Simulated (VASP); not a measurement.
Write the native input for VASP 6.6.1 that does the following.

* Task: single point
* Functional: PBE
* Dispersion: D3(BJ)
* Potentials or basis: VASP PAW PBE potentials, release 64 (S, W_sv)
* Cutoff: 520 eV
* k mesh: 6 × 6 × 1
* Occupations: gaussian, width 0.05 eV
* Spin: collinear spin
* Starting moments: [0.0, 0.0, 0.0, 0.0, 0.0, 0.0, 0.0, 0.5, 0.5, 0.5, 0.0] μB
* Dipole correction: yes
* Further INCAR settings: ALGO = Normal; EDIFF = 1e-07; NBANDS = 64

The structure of W4S7 lies in POSCAR:

```
W4S7
1.0
    6.3211846929     -0.0000000057      0.0000000000
   -3.1605923415      5.4743065289      0.0000000000
    0.0000000000      0.0000000000     21.1514841786
S W
7 4
Direct
    0.3333333333      0.1666666667      0.4244008428
    0.3271279596      0.6635639798      0.4262871991
    0.8364360202      0.1728720404      0.4262871991
    0.8364360202      0.6635639798      0.4262871991
    0.3349727162      0.6674863581      0.5741904159
    0.8325136419      0.1650272838      0.5741904159
    0.8325136419      0.6674863581      0.5741904159
    0.1712923274      0.3287076726      0.4999150877
    0.1712923274      0.8425846549      0.4999150877
    0.6574153451      0.3287076726      0.4999150877
    0.6666666667      0.8333333333      0.4999202119
```

This cell differs from its parent crystal: atoms taken out, then relaxed in part.

The input as run:

INCAR

```
  PREC = Accurate
  ENCUT = 520
  EDIFF = 1E-7
  ISMEAR = 0
  SIGMA = 0.05
  LREAL = F
  LASPH = T
  NELM = 150
  ALGO = Normal
  ISIF = 2
  LWAVE = F
  LCHARG = F
  ISPIN = 2
  MAGMOM = 0 0 0 0 0 0 0 0.5 0.5 0.5 0
  LORBIT = 11
  LMAXMIX = 4
  LDIPOL = T
  IDIPOL = 3
  DIPOL = 0.5 0.5 0.493
  GGA = PE
  IVDW = 12
  NBANDS = 64
  KPAR = 4
```

KPOINTS

```
regular mesh
0
Gamma
  6 6 1
```

Potentials or basis: VASP PAW PBE potentials, release 64 (S, W_sv).

Launch:

```bash
$ cat potpaw_PBE.64/S/POTCAR potpaw_PBE.64/W_sv/POTCAR > POTCAR
$ mpirun -np 4 vasp_std > vasp.out
```

It gave:

The largest force is 0.021 eV/Å. The band gap on the k mesh is 0.85 eV (least direct gap 1.04 eV) and the net moment is 0.00 μB per cell. The valence electrons inside the program's atomic spheres are S 3.73, 3.71 (each value once); W 11.94, 12.02 (each value once) and the dispersion energy per atom is -0.289 eV.

Caveat: the cell differs from its parent crystal (atoms taken out, then relaxed in part); spin-orbit coupling is left out, which moves the levels of the heavy elements.

It took 12 min on 4 MPI ranks on Oxide Virtual Turin-like Processor (shared host), peak memory 1.4 GiB a rank.
